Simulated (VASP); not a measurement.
Input of a VASP 6.6.1 run:

File INCAR:

```
ALGO = Normal
EDIFF = 1E-6
ENCUT = 500
GGA = CA
GGA_COMPAT = F
ISIF = 2
ISMEAR = -1
ISPIN = 2
LASPH = T
LCHARG = F
LMAXMIX = 4
LORBIT = 11
LREAL = F
LWAVE = F
MAGMOM = 0 0
NBANDS = 20
NELM = 200
PREC = Accurate
SIGMA = 0.1
```

Contents of KPOINTS:

```
k-points
0
Gamma
  7 7 7
```

POSCAR

```
YS
1.0
    0.0000000000      2.7436500000      2.7436500000
    2.7436500000      0.0000000000      2.7436500000
    2.7436500000      2.7436500000      0.0000000000
Y S
1 1
Direct
    0.5000000000      0.5000000000      0.5000000000
    0.0000000000      0.0000000000      0.0000000000
```

Potentials or basis: VASP PAW LDA potentials, release 64 (Y_sv, S).

Run with:

```console
$ cat potpaw_LDA.64/Y_sv/POTCAR potpaw_LDA.64/S/POTCAR > POTCAR
$ mpirun -np 1 vasp_std > vasp.out
```

Question: Estimate the pressure.

Answer: -3.7 GPa.

Question: Estimate the net moment.

Answer: 0.00 μB per cell.

Caveat: the cell stands under tension; no moment was typed at the start, so none could form.

The LDA single point behind this (2 atoms in its input) took 43 s of wall time on one MPI rank of Intel Xeon (Emerald Rapids). The host was shared, so the time is rough.
